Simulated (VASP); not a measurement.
# Si2Mo (P1) in VASP: relaxation of cell and atoms with PBEsol

Aim: the relaxation of cell and atoms of Si2Mo with PBEsol.

Program: VASP 6.6.1. These are calculated values, not measurements. Logs are shortened: lines on timing, memory, paths and dates and some standing lists are left out, and cuts for length are marked.

## Step 1: The cell of the first run

The typed cell holds 6 atoms: a = 9.135 Å, b = 4.640 Å, c = 4.589 Å, α = 45.53°, β = 45.46°, γ = 47.04°.

## Step 2: Relaxation of cell and atoms, PBEsol

The input, INCAR:

```
ALGO     = Normal         # electronic algorithm
EDIFF    = 1E-6           # SCF threshold, eV
EDIFFG   = -0.01          # ionic threshold
ENCUT    = 600            # plane-wave cutoff, eV
GGA      = PS             # functional
IBRION   = 2              # ionic algorithm
ISIF     = 3              # what is computed and relaxed
ISMEAR   = -1             # smearing method
LASPH    = T              # aspherical terms in the spheres
LCHARG   = F              # write CHGCAR
LREAL    = F              # projectors in reciprocal space
LWAVE    = F              # write WAVECAR
NELM     = 100            # most SCF steps
NSW      = 100            # ionic steps
PREC     = Accurate       # precision mode
SIGMA    = 0.05           # smearing width, eV
```

The input, KPOINTS:

```
k-points
0
Gamma
  4 6 6
```

The input, POSCAR:

```
Si2Mo
1.0
    3.5827267809      1.9840708567      8.1653505007
   -1.8832247085      1.0112777642      4.1180556696
   -0.0292663073     -2.0416984114      4.1100753502
Si Mo
4 2
Direct
    0.1021016001      0.1571885722      0.2785610673
    0.3989858662      0.7505642993      0.7849831209
    0.6130126880      0.2123719943      0.2285227655
    0.8874664551      0.7589503057      0.7868435587
    0.0004356118     -0.0034482116     -0.0040419403
    0.5053924841      0.0104143830     -0.0383666360
```

Potentials or basis: VASP PAW PBE potentials, release 64 (Si, Mo_sv).

Started as:

```console
> cat potpaw_PBE.64/Si/POTCAR potpaw_PBE.64/Mo_sv/POTCAR > POTCAR
> mpirun -np 1 vasp_std > vasp.out
```

OUTCAR:

```text
EDIFF = 1E-6
   EDIFFG = -0.01
   ENCUT = 600
   GGA = PS
   IBRION = 2
   ISIF = 3
   ISMEAR = -1
   LASPH = T
   LREAL = F
   NELM = 100
   NSW = 100
   PREC = Accurate

 ion  position               nearest neighbor table
   1  0.102  0.157  0.279-   4 2.28   5 2.34   2 2.54   6 2.57   4 2.58   5 2.66   5 2.72
   2  0.399  0.751  0.785-   3 2.44   3 2.45   6 2.46   5 2.54   1 2.54   6 2.60   6 2.67
   3  0.613  0.212  0.229-   6 2.32   2 2.44   2 2.45   5 2.46   4 2.54   6 2.56   6 2.81
   4  0.887  0.759  0.787-   1 2.28   6 2.45   5 2.48   5 2.48   3 2.54   1 2.58   5 2.76
   5  0.000  0.997  0.996-   1 2.34   3 2.46   4 2.48   4 2.48   2 2.54   1 2.66   1 2.72   4 2.76
                             6 3.46
   6  0.505  0.010  0.962-   3 2.32   4 2.45   2 2.46   3 2.56   1 2.57   2 2.60   2 2.67   3 2.81
                             5 3.46

  LATTYP: Found a triclinic cell.
 ALAT       =     6.7600716576
 B/A-ratio  =     1.0163329828
 C/A-ratio  =     1.0196146196
 COS(alpha) =     0.0047660462
 COS(beta)  =     0.4205453414
 COS(gamma) =     0.8627870777

  Lattice vectors:

 A1 = (  -3.6119930882,  -4.0257692681,  -4.0552751505)
 A2 = (  -5.4659514894,  -0.9727930925,  -4.0472948311)
 A3 = (   3.7371831097,  -4.0642539398,  -4.1260359890)

Analysis of symmetry for initial positions (statically):
=====================================================================
 Subroutine PRICEL returns:
 Original cell was already a primitive cell.

 Routine SETGRP: Setting up the symmetry group for a
 triclinic supercell.

 Subroutine GETGRP returns: Found  1 space group operations
 (whereof  1 operations were pure point group operations)
 out of a pool of  2 trial point group operations.

The static configuration has the point symmetry C_1 .

Analysis of symmetry for dynamics (positions and initial velocities):
=====================================================================
 Subroutine PRICEL returns:
 Original cell was already a primitive cell.

 Routine SETGRP: Setting up the symmetry group for a
 triclinic supercell.

 Subroutine GETGRP returns: Found  1 space group operations
 (whereof  1 operations were pure point group operations)
 out of a pool of  2 trial point group operations.

The dynamic configuration has the point symmetry C_1 .

 Subroutine INISYM returns: Found  1 space group operations
 (whereof  1 operations are pure point group operations),
 and found     1 'primitive' translations

----------------------------------------------------------------------------------------

                                     Primitive cell

  volume of cell :      91.7695

  direct lattice vectors                    reciprocal lattice vectors
     3.582726781  1.984070857  8.165350501     0.136910988  0.083030567  0.042220699
    -1.883224709  1.011277764  4.118055670    -0.270524071  0.163063366  0.079076160
    -0.029266307 -2.041698411  4.110075350    -0.000947190 -0.328334054  0.080196380

  length of vectors
     9.134846312  4.639784533  4.589347263     0.165593723  0.325616298  0.337987584

  position of ions in fractional coordinates (direct lattice)
     0.102101600  0.157188572  0.278561067
     0.398985866  0.750564299  0.784983121
     0.613012688  0.212371994  0.228522766
     0.887466455  0.758950306  0.786843559
     0.000435612  0.996551788  0.995958060
     0.505392484  0.010414383  0.961633364

  ion indices of the primitive-cell ions
   primitive index   ion index
                 1           1
                 2           2
                 3           3
                 4           4
                 5           5
                 6           6

----------------------------------------------------------------------------------------

 KPOINTS: k-points

Automatic generation of k-mesh.
 Grid dimensions read from file:
 generate k-points for:    4    6    6

 Generating k-lattice:

  Cartesian coordinates                     Fractional coordinates (reciprocal lattice)
     0.034227747  0.020757642  0.010555175     0.250000000  0.000000000  0.000000000
    -0.045087345  0.027177228  0.013179360    -0.000000000  0.166666667  0.000000000
    -0.000157865 -0.054722342  0.013366063    -0.000000000  0.000000000  0.166666667

  Length of vectors
     0.041398431  0.054269383  0.056331264

  Shift w.r.t. Gamma in fractional coordinates (k-lattice)
     0.000000000  0.000000000  0.000000000

 Subroutine IBZKPT returns following result:
 ===========================================

 Found     76 irreducible k-points:

 Following reciprocal coordinates:
            Coordinates               Weight
  0.000000  0.000000  0.000000      1.000000
  0.250000  0.000000  0.000000      2.000000
  0.500000  0.000000  0.000000      1.000000
  0.000000  0.166667  0.000000      2.000000
  0.250000  0.166667  0.000000      2.000000
  0.500000  0.166667  0.000000      2.000000
[... 16 lines left out ...]
 -0.000000  0.333333  0.166667      2.000000
  0.250000  0.333333  0.166667      2.000000
 [... further k-points ...]
   k-points           NKPTS =     76   k-points in BZ     NKDIM =     76   number of bands    NBANDS=     26
   number of dos      NEDOS =    301   number of ions     NIONS =      6
   total plane-waves  NPLWV = 128000
   dimension x,y,z NGX =    80 NGY =   40 NGZ =   40
   dimension x,y,z NGXF=   160 NGYF=   80 NGZF=   80
   ions per type =               4   2
   NGX,Y,Z   is equivalent  to a cutoff of  14.56, 14.33, 14.49 a.u.
   NGXF,Y,Z  is equivalent  to a cutoff of  29.12, 28.66, 28.98 a.u.
 SYSTEM =  unknown system
   PREC   = accura    normal or accurate (medium, high low for compatibility)
   ISTART =      0    job   : 0-new  1-cont  2-samecut
   ICHARG =      2    charge: 1-file 2-atom 10-const
   ISPIN  =      1    spin polarized calculation?
   LNONCOLLINEAR =      F non collinear calculations
   LSORBIT =      F    spin-orbit coupling
   LASPH  =      T    aspherical Exc in radial PAW
   ENCUT  =  600.0 eV  44.10 Ry    6.64 a.u.  18.24  9.27  9.17*2*pi/ulx,y,z
   NELM   =    100;   NELMIN=  2; NELMDL= -5     # of ELM steps
   EDIFF  = 0.1E-05   stopping-criterion for ELM
   LREAL  =      F    real-space projection
   EDIFFG = -.1E-01   stopping-criterion for IOM
   NSW    =    100    number of steps for IOM
   IBRION =      2    ionic relax: 0-MD 1-quasi-New 2-CG
   NFREE  =      1    steps in history (QN), initial steepest desc. (CG)
   ISIF   =      3    stress and relaxation
   ISYM   =      2    0-nonsym 1-usesym 2-fastsym
   POTIM  = 0.5000    time-step for ionic-motion
   TEBEG  =    0.0;   TEEND  =   0.0 temperature during run
   PSTRESS=    0.0 pullay stress
   NELECT =      44.0000    total number of electrons
   NUPDOWN=      -1.0000    fix difference up-down
   EMIN   =  10.00;   EMAX   =-10.00  energy-range for DOS
   EFERMI =   0.00;   METHOD = LEGACY
   ISMEAR =    -1;   SIGMA  =   0.05  broadening in eV -4-tet -1-fermi 0-gaus
   EFERMI_NEDOS =   21; number of points for ismear=-14 and -15
   IALGO  =     38    algorithm
   IMIX   =      4    mixing-type and parameters
     AMIX     =   0.40;   BMIX     =  1.00
     AMIX_MAG =   1.60;   BMIX_MAG =  1.00
  volume/ion in A,a.u.               =      15.29       103.22
  Fermi-wavevector in a.u.,A,eV,Ry     =   1.281326  2.421355 22.337988  1.641796
  Thomas-Fermi vector in A             =   2.413702
   LORBIT       =      0    0 simple, 1 ext, 2 COOP (PROOUT), +10 PAW based schemes
   GGA     = PS    functional components
   LHFCALC =     F    Hartree Fock is set to
   AEXX    =    0.0000 exact exchange contribution
   IVDW    =     0    specifies the selected vdW correction
   LEPSILON=     F    determine dielectric tensor
   LRPA    =     F    only Hartree local field effects (RPA)
 conjugate gradient relaxation of ions
 non-spin polarized calculation
  energy-cutoff  :      600.00
  volume of cell :       91.77
 maximum number of plane-waves:      3085
 NGX is ok and might be reduce to    80

--------------------------------------- Ionic step        1  -------------------------------------------

 number of electron      44.0000000 magnetization

 Free energy of the ion-electron system (eV)
  ---------------------------------------------------
  ext. energy  EPLUGINS =         0.00000000
  ---------------------------------------------------
  free energy    TOTEN  =       -46.43520216 eV

  energy without entropy =      -46.41164346  energy(sigma->0) =      -46.42342281

------------------------ aborting loop because EDIFF is reached ----------------------------------------

  FORCE on cell =-STRESS in cart. coord.  units (eV):
  Direction    XX          YY          ZZ          XY          YZ          ZX
  --------------------------------------------------------------------------------------
  -------------------------------------------------------------------------------------
  Total       -1.6305605      5.6513093      1.2074911      0.7141674     -1.4490787      1.4090359
  in kB      -28.4674816     98.6645646     21.0812360     12.4684407    -25.2990429     24.5999485
  external PRESSURE =      30.4261063 kB  Pullay stress =       0.0000000 kB
[... 27 lines left out ...]
--------------------------------------- Ionic step        2  -------------------------------------------

 number of electron      44.0000001 magnetization

 E-fermi :   9.8811     XC(G=0): -11.5558

 val. band max:        9.8789288444   @ k =   0.2500   0.5000   0.3333
 cond. band min:       9.8976146054   @ k =   0.0000   0.1667   0.0000
 fundamental gap:      0.0186857610
 Fermi energy:         9.8810968965

 k-point     1 :       0.0000    0.0000    0.0000
  band No.  band energies     occupation
      1     -51.0927      2.00000
      2     -51.0864      2.00000
      3     -25.3407      2.00000
      4     -25.2875      2.00000
      5     -25.2675      2.00000
      6     -25.2498      2.00000
[... 760 lines left out ...]
  FREE ENERGIE OF THE ION-ELECTRON SYSTEM (eV)
  ---------------------------------------------------
  free  energy   TOTEN  =       -46.9805463582 eV

  energy  without entropy=      -46.9548713440  energy(sigma->0) =      -46.96770885

[... ionic steps 4 to 44 ...]

--------------------------------------- Ionic step       45  -------------------------------------------

 number of electron      44.0000001 magnetization

------------------------ aborting loop because EDIFF is reached ----------------------------------------
[... 75 lines left out ...]
--------------------------------------- Ionic step       47  -------------------------------------------

 number of electron      44.0000001 magnetization

 Free energy of the ion-electron system (eV)
  ---------------------------------------------------
  ext. energy  EPLUGINS =         0.00000000
  ---------------------------------------------------
  free energy    TOTEN  =       -48.06687563 eV

  energy without entropy =      -48.05966433  energy(sigma->0) =      -48.06326998

 E-fermi :  10.0696     XC(G=0): -11.8427

 val. band max:       10.0674507881   @ k =   0.2500   0.5000   0.5000
 cond. band min:      10.0912058503   @ k =   0.5000   0.3333   0.3333
 fundamental gap:      0.0237550622
 Fermi energy:        10.0695522242

 k-point     1 :       0.0000    0.0000    0.0000
  band No.  band energies     occupation
      1     -50.2928      2.00000
      2     -50.2720      2.00000
      3     -24.5920      2.00000
      4     -24.5268      2.00000
      5     -24.4502      2.00000
      6     -24.4313      2.00000
[... 720 lines left out ...]
  FREE ENERGIE OF THE ION-ELECTRON SYSTEM (eV)
  ---------------------------------------------------
  free  energy   TOTEN  =       -48.0668756318 eV

  energy  without entropy=      -48.0596643317  energy(sigma->0) =      -48.06326998

 reached required accuracy - stopping structural energy minimisation
```

Run time: 1.9 h. Hardware: 1 thread of Intel Xeon 6975P-C (Granite Rapids), shared host; peak memory 0.47 GiB.

Results:

* Free energy: -48.0669 eV
* Relaxed volume: 15.03 Å³/atom
* Relaxed cell: a = 8.870 Å, b = 4.631 Å, c = 4.630 Å, α = 41.92°, β = 48.86°, γ = 48.87°
* Space group after relaxing (to 0.1 Å): C2/m (No. 12)
* Energy gained by relaxing: 271.9 meV/atom
* Ionic steps: 47
* Pressure after relaxing: 0.0 GPa
* Largest force after relaxing: 0.008 eV/Å
* Band gap on the k mesh: zero (bands 22 and 23 overlap by 0.03 eV)

Forces in eV/Å, atoms in the order of the input:
```
Si   0.002 -0.001 -0.003
Si  -0.002  0.001 -0.001
Si   0.005 -0.003 -0.003
Si  -0.005  0.004  0.003
Mo  -0.003  0.003  0.003
Mo   0.004 -0.004  0.001
```

The path:
```csv
step,energy change (eV),largest force (eV/Å),pressure (GPa),volume (Å³)
1,0.0000,3.0664,3.04,91.77
3,-0.5453,0.8600,-4.71,94.61
5,-0.6847,0.5061,1.53,91.04
7,-0.7184,0.3124,-0.48,91.90
9,-0.7437,0.4812,0.78,91.06
11,-0.7706,0.6669,0.47,91.17
13,-0.7965,0.9518,0.16,91.38
15,-0.8405,1.1856,-0.65,91.93
17,-0.8969,1.0087,-0.49,91.70
19,-1.0396,1.1277,0.58,90.90
21,-1.1323,0.8101,-0.16,91.04
23,-0.9753,2.3646,3.37,90.06
25,-1.2841,1.0085,0.29,90.60
27,-1.4037,0.9502,-0.51,90.67
29,-1.5187,0.5722,0.06,89.91
31,-1.5806,0.4250,0.66,89.60
33,-1.6172,0.2105,-1.02,90.59
35,-1.6239,0.1569,0.49,89.93
37,-1.6280,0.1359,-0.31,90.35
39,-1.6306,0.0637,0.05,90.20
41,-1.6313,0.0644,-0.05,90.23
43,-1.6316,0.0204,0.07,90.18
45,-1.6316,0.0136,-0.08,90.23
47,-1.6317,0.0076,0.02,90.19
```

Final structure:
```yaml
crystal:
  lattice:
    - [3.50533, 2.03330, 7.89020]
    - [-1.98907, 0.76162, 4.11165]
    - [-0.32685, -2.10416, 4.11182]
  atoms:
    - { symbol: Si, position: [0.10302, 0.17030, 0.19569] }
    - { symbol: Si, position: [0.39946, 0.79173, 0.81648] }
    - { symbol: Si, position: [0.64489, 0.21721, 0.24169] }
    - { symbol: Si, position: [0.85759, 0.74477, 0.77051] }
    - { symbol: Mo, position: [0.04399, 0.91924, 0.94469] }
    - { symbol: Mo, position: [0.45845, 0.04280, 0.06744] }
```

Caveat: the PAW data sets were made with another functional, which shifts forces and pressure a little.

The gap in the log of VASP goes by the Fermi energy; the results here count the filled bands.